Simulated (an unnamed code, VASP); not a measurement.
## NiO: VASP beside the unnamed code

The input INCAR:

```
SYSTEM = NiO
PREC     = Accurate       ! precision mode
ENCUT    = 700            ! plane-wave cutoff, eV
EDIFF    = 1E-7           ! SCF threshold, eV
ISMEAR   = -1             ! smearing method
SIGMA    = 0.05           ! smearing width, eV
LREAL    = .False.        ! projectors in reciprocal space
LASPH    = .True.         ! aspherical terms in the spheres
NELM     = 200            ! most SCF steps
ALGO     = Normal         ! electronic algorithm
ISIF     = 3              ! what is computed and relaxed
LWAVE    = .False.        ! write WAVECAR
LCHARG   = .False.        ! write CHGCAR
ISPIN    = 2              ! spin polarisation
MAGMOM   = 1 0            ! initial moments
LORBIT   = 11             ! projections on sites
LMAXMIX  = 4              ! l up to which the mixer works
LDAU     = .True.         ! DFT+U
LDAUTYPE = 2            
LDAUL    = 2 -1           ! shell
LDAUU    = 4 0            ! U, eV
LDAUJ    = 0 0          
LDAUPRINT= 1            
IBRION   = 2              ! ionic algorithm
NSW      = 60             ! ionic steps
EDIFFG   = -0.01          ! ionic threshold
GGA_COMPAT= .False.      
NELMIN   = 4
```

The input KPOINTS:

```
Automatic mesh
0
Gamma
  11 11 11
  0 0 0
```

Contents of POSCAR:

```
NiO
1.0
    0.0000000000      2.0859016414      2.0859016414
    2.0859016414      0.0000000000      2.0859016414
    2.0859016414      2.0859016414      0.0000000000
Ni O
1 1
Direct
    0.0000000000      0.0000000000      0.0000000000
    0.5000000000      0.5000000000      0.5000000000
```

The input input.yaml:

```yaml
crystal:
  lattice:
    - [0.0, 2.0859016414, 2.0859016414]
    - [2.0859016414, 0.0, 2.0859016414]
    - [2.0859016414, 2.0859016414, 0.0]
  atoms:
    - { symbol: Ni, position: [0.0, 0.0, 0.0], spin: 1.0 }
    - { symbol: O, position: [0.5, 0.5, 0.5] }
hamiltonian:
  xc: lda
  pseudopotentials: { kind: paw }
  hubbard: { sites: [{ species: Ni, l: d, u_eff: 4.0 }] }
magnetization:
  spin_polarized: true
kpoints:
  mp_grid: { grid: [11, 11, 11] }
scf:
  occupations: { method: fermi_dirac, width: 0.05 }
output:
  forces: true
  stress: true
  write_density: true
  write_potential: true
  elf: true
  volumetric_format: npy
relax:
  f_tol: 0.01
  max_steps: 40
  cell: { stress_tol: 0.05 }
```

Alike in both runs: task relaxation of cell and atoms; functional LDA; k mesh 11 × 11 × 11; occupations fermi-dirac, width 0.05 eV; collinear spin; Hubbard terms Ni d U = 4.0 eV.

|  | VASP | unnamed code |
| --- | --- | --- |
| version | VASP 6.6.1 | unnamed code |
| potentials or method | VASP PAW LDA potentials, release 64 (Ni_sv_GW, O) | unnamed-code PAW |
| plane-wave cutoff (eV) | 700 | 420 |
| valence electrons in the cell | 24 | 24 |

|  | VASP | unnamed code | unnamed code less VASP |
| --- | --- | --- | --- |
| gap on the k mesh at the Fermi level, each at its own relaxed structure (eV) | 0.67 | 0.52 | -0.147 |
| net moment per atom (μB) | 1.00 | 1.00 | 0.000 |
| size of the moment on the site where the two differ most (μB) | 1.69 | 1.63 | -0.064 |
| relaxed volume (Å³/atom) | 8.74 | 8.81 | +0.068 |
| relaxed length of the cell vector where the two differ most in proportion (Å) | 2.913 | 2.921 | +0.0075 |

LDA's correlation is that of Perdew and Zunger in VASP and of Perdew and Wang (1992) in the unnamed code. Site moments also hang on the region over which each program counts them. The programs project onto different local orbitals, so the same U acts differently, and such runs can settle in different states.

Noted on the unnamed code's run: the magnetic or orbital state may not be the lowest; odd divisions of the mesh miss points on the zone boundary, where band edges often lie, so the gap on the mesh can be too wide; the plane-wave basis is chosen anew once the cell has moved, so the energies of steps on either side of that aren't comparable.

Run times:

|  | VASP | unnamed code |
| --- | --- | --- |
| wall time | not given | 15 s |
| run on | 1 core | 2 threads |
| processor | Intel Xeon Platinum 8488C (Sapphire Rapids) | Arm Neoverse V1 |
| launch command | `mpirun -np 1 vasp_std > vasp.out` | `dft run input.yaml --threads 2 --pin off --max-ram 5120MiB --backend cpu --events-out ev --progress --plain --runs-dir out` |

Each time is that of a single run on a host shared with other jobs, which can slow it. The unnamed code's time covers its whole relaxation, of 8 steps. The unnamed code was a development build.
